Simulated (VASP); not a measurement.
Set up this calculation in VASP 6.6.1, as the native input.

```yaml
Task: single point
Functional: PBEsol
Potentials_or_basis: VASP PAW PBE potentials, release 64 (Ag)
Cutoff: 400 eV
k_mesh: 15 × 15 × 1
Occupations: methfessel-paxton, width 0.1 eV
Spin: no spin polarisation
Dipole_correction: yes
Further_INCAR_settings: ALGO = Normal; EDIFF = 1e-06; NBANDS = 30; NELMDL = -8
```

The structure of Ag lies in POSCAR:

```
Ag
1.0
    2.8980720096      0.0000000000      0.0000000000
   -1.4490360048      2.5098039823      0.0000000000
    0.0000000000      0.0000000000     28.2840442453
Ag
4
Direct
    0.3333333333      0.6666666667      0.5326366923
    0.0000000000      1.0000000000      0.6157364825
    0.6666666667      0.3333333333      0.6977730769
    0.3333333333      0.6666666667      0.7793530818
```

These files were run (other wordings do the same):

INCAR

```
PREC = Accurate ; ENCUT = 400
EDIFF = 1E-6 ; ISMEAR = 1
SIGMA = 0.1 ; LREAL = F
LASPH = T ; NELM = 120
ALGO = Normal ; ISIF = 2
LWAVE = F ; LCHARG = T
LDIPOL = T ; IDIPOL = 3
DIPOL = 0.5 0.5 0.656 ; GGA = PS
LELF = T ; LVHAR = T
LVACPOTAV = T ; NBANDS = 30
GGA_COMPAT = F ; NELMDL = -8
```

KPOINTS

```
Automatic mesh
0
Gamma
  15 15 1
```

Potentials or basis: VASP PAW PBE potentials, release 64 (Ag).

Command:

```sh
$ cat potpaw_PBE.64/Ag/POTCAR > POTCAR
$ mpirun -np 1 vasp_std > vasp.out
```

It gave:

```yaml
Largest_force: 0.186 eV/Å
Band_gap_on_the_k_mesh: zero (bands 22 and 23 overlap by 6.39 eV)
```

Caveat: the PAW data sets were made with another functional, which shifts forces and pressure a little.

It took 110 s on 1 thread of Intel Xeon 8481C (shared host), peak memory 0.3 GiB.
